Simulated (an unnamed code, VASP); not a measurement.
# MnHg in VASP and in the unnamed code

File INCAR:

```
PREC = Accurate
ENCUT = 520
EDIFF = 1E-6
ISMEAR = -1
SIGMA = 0.1
LREAL = False
LASPH = True
NELM = 100
ALGO = Normal
ISIF = 2
LWAVE = False
LCHARG = False
GGA = PE
NBANDS = 33
```

Contents of KPOINTS:

```
Automatic mesh
0
Gamma
  9 9 9
```

POSCAR

```
MnHg
1.0
    3.3150000000      3.3150000000      0.0000000000
    3.3150000000      0.0000000000      3.3150000000
    3.3150000000      0.0000000000     -3.3150000000
Mn Hg
2 2
Direct
    0.5000000000      0.2500000000      0.7500000000
    0.5000000000      0.7500000000      0.2500000000
    0.0000000000      0.0000000000      0.0000000000
    0.0000000000      0.5000000000      0.5000000000
```

Input for the unnamed code:

```yaml
crystal:
  lattice:
    - [3.315, 3.315, 0.0]
    - [3.315, 0.0, 3.315]
    - [3.315, 0.0, -3.315]
  atoms:
    - { symbol: Mn, position: [0.5, 0.25, 0.75] }
    - { symbol: Mn, position: [0.5, 0.75, 0.25] }
    - { symbol: Hg, position: [0.0, 0.0, 0.0] }
    - { symbol: Hg, position: [0.0, 0.5, 0.5] }
kpoints:
  mp_grid: { grid: [9, 9, 9] }
scf:
  occupations: { method: fermi_dirac, width: 0.1 }
  lower_state_search: "off"
hamiltonian:
  xc: pbe
  pseudopotentials: { kind: paw }
output:
  forces: true
  stress: true
  eigenvalues: true
```

Alike in both runs: task single point; functional PBE; k mesh 9 × 9 × 9; occupations fermi-dirac, width 0.1 eV; no spin polarisation.

|  | VASP | unnamed code |
| --- | --- | --- |
| version | VASP 6.6.1 | unnamed code |
| potentials or method | VASP PAW PBE potentials, release 64 (Mn_pv, Hg) | PAW with the unnamed code's default frozen-core files, scalar-relativistic |
| plane-wave cutoff (eV) | 520 | 420 |
| valence electrons in the cell | 50 | 70 |

```tsv
	VASP	unnamed code	unnamed code less VASP
pressure (GPa)	-13.8	-14.4	-0.65
```

VASP's potentials hold 50 valence electrons a cell and the unnamed code's 70, so a difference there can come from the potentials and not from the codes.

Spin-orbit coupling is off throughout.

Cost of the runs:

|  | VASP | unnamed code |
| --- | --- | --- |
| wall time | not given | 1.2 s |
| run on | 1 core | 2 threads |
| processor | Intel Xeon 6975P-C (Granite Rapids) | Intel Xeon 6975P-C (Granite Rapids) |
| launch command | `mpirun -np 1 vasp_std > vasp.out` | `dft run input.yaml --threads 2 --pin off --max-ram 6144MiB --backend cpu --events-out ev --progress --plain --runs-dir out` |

Each time is that of a single run on a host shared with other jobs, which can slow it. A run may also have computed things that aren't shown. The unnamed code was a development build.
